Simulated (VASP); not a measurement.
Here is a VASP 6.6.1 calculation.

Contents of POSCAR:

```
Hf6MgO16
1.0
    0.0000000000      5.0697034800      5.1017273300
    5.2943205200      0.0000000000      5.1017273300
    5.2943205200      5.0697034800      0.0000000000
Hf Mg O
6 1 16
Direct
    0.2418325100      0.0263334700      0.0083385600
    0.7835496900      0.9890982100      0.4759761700
    0.2303780700      0.0309567100      0.4906165700
    0.7064204500      0.5408499500      0.0053686100
    0.2235663300      0.4977163100      0.4776483700
    0.7701421300      1.0035632500      0.9484912300
    0.2964644200      0.4688923900      0.9906961100
   -0.0254755000      0.2751613300      0.1165994500
    0.5423632200      0.8882053700      0.5055986200
    0.3131872300      0.3938078500      0.7548590700
    0.9269889000      0.9438205700      0.1615066600
    0.1615817900      0.3755076300      0.3239128700
    0.5919547700      0.9231946400      0.8220898600
    0.3606478400      0.6724002200      0.1184108300
    0.8650906400      0.1306547700      0.6055588600
    0.1471253600      0.8477283800      0.4058342500
    0.6391195500      0.3363996100      0.9413097600
    0.4166825900      0.0697417100      0.1393980800
    0.8960028000      0.6099276500      0.6732179100
    0.1614925700      0.1657396800      0.7225762700
    0.7618181900      0.6775133100      0.1451854100
    0.1311919800      0.7892913100      0.8248904400
    0.5579159600      0.3061193600      0.3807380700
```

File INCAR.step1:

```
PREC = Accurate
ENCUT = 580
ISMEAR = -1
SIGMA = 0.01
LREAL = F
LASPH = T
NELM = 120
NBANDS = 96
NELECT = 162.0
GGA = PE
ALGO = Normal
EDIFF = 1E-5
LWAVE = T
LCHARG = F
GGA_COMPAT = F
```

Contents of INCAR.step2:

```
PREC = Accurate
ENCUT = 580
EDIFF = 1E-6
ISMEAR = -1
SIGMA = 0.01
LREAL = F
LASPH = T
NELM = 120
ALGO = Normal
ISIF = 2
LWAVE = F
LCHARG = F
METAGGA = R2SCAN
LMIXTAU = T
NBANDS = 96
NELECT = 162.0
ISTART = 1
GGA_COMPAT = F
```

Contents of KPOINTS:

```
Automatic mesh
0
Gamma
  1 1 1
  0.25 0.25 0.25
```

Potentials or basis: VASP PAW PBE potentials, release 64 (Hf_pv, Mg, O).

Launch:

```console
$ cat potpaw_PBE.64/Hf_pv/POTCAR potpaw_PBE.64/Mg/POTCAR potpaw_PBE.64/O/POTCAR > POTCAR
$ cp INCAR.step1 INCAR
$ mpirun -np 1 vasp_std > vasp.out
$ cp INCAR.step2 INCAR
$ mpirun -np 1 vasp_std > vasp.out
```

Question: Predict the largest force.

Answer: 0.469 eV/Å.

Forces on the atoms (eV/Å):
```
Hf   0.175 -0.071  0.038
Hf   0.089 -0.189  0.093
Hf   0.057 -0.307  0.006
Hf  -0.091  0.148 -0.077
Hf  -0.203  0.187 -0.242
Hf  -0.022  0.051  0.112
Mg  -0.020  0.057 -0.005
O   -0.174 -0.145 -0.173
O    0.411 -0.198  0.109
O   -0.061 -0.158 -0.120
O    0.019 -0.110 -0.098
O   -0.090  0.448  0.022
O   -0.019  0.085 -0.164
O    0.009 -0.091  0.107
O   -0.169  0.314 -0.267
O    0.042  0.068  0.104
O    0.188  0.215 -0.080
O   -0.040 -0.155 -0.075
O    0.267 -0.072  0.257
O   -0.152  0.320  0.073
O   -0.014 -0.416  0.160
O   -0.008  0.021  0.068
O   -0.193 -0.001  0.152
```

Caveat: the k points lie up to 1.06 Å⁻¹ apart; the cell carries a net charge on a neutralising background, which shifts energy and pressure; the PAW data sets were made with another functional, which shifts forces and pressure a little.

Run time: the r2SCAN single point behind this (23 atoms in its input) took 10 min of wall time on one MPI rank of Intel Xeon 6975P-C (Granite Rapids). The host was shared with other jobs.
